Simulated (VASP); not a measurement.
Runs of VASP 6.6.1 on SiRu. The structure is that of space group Pm-3m (No. 221), or close to it. The cells are those of the table. 

```tsv
level	cell	k mesh	cutoff (eV)	smearing	gap on the mesh (eV)	pressure (GPa)
PBE	a = 2.916 Å, 2 atoms	9 × 9 × 9	500	gaussian 0.02 eV	none	5.8
PBE	a = 2.916 Å, 2 atoms	13 × 13 × 13	500	fermi-dirac 0.05 eV	none	5.5
r2SCAN	a = 2.973 Å, 2 atoms	9 × 9 × 9	550	fermi-dirac 0.05 eV	none	-14.0
PBEsol	a = 2.973 Å, 2 atoms	9 × 9 × 9	500	fermi-dirac 0.05 eV	none	(a)
PBE	a = 2.916 Å, 2 atoms	11 × 11 × 11	500	fermi-dirac 0.05 eV	none	5.5
r2SCAN	a = 2.954 Å, 2 atoms	9 × 9 × 9	550	fermi-dirac 0.05 eV	none	-9.7
```

Alike in all rows: task single point; potentials or basis VASP PAW PBE potentials, release 64 (Ru_pv, Si); no spin polarisation.

Problem. Fill in the values left out.

Solution. (a) -15.2.

Caveats: the cell stands under pressure (at least some runs); the cell stands under tension (at least some runs); the PAW data sets were made with another functional, which shifts forces and pressure a little (at least some runs).

A k mesh can miss the band edges, and the runs leave out spin-orbit coupling on Ru.

A gap of «none» marks levels without a gap at the run's occupations.

Wall-clock times with 2 atoms in the input: PBEsol single point, 8.8 s; PBE single point (3 runs), 7.2 to 18 s each; r2SCAN single point (2 runs), 47 to 49 s each. They ran on one MPI rank of various AMD EPYC and Intel Xeon processors. Launch command: `mpirun -np 1 vasp_std > vasp.out`. Each time covers all that its run computed. The hosts were shared, so the times are rough.
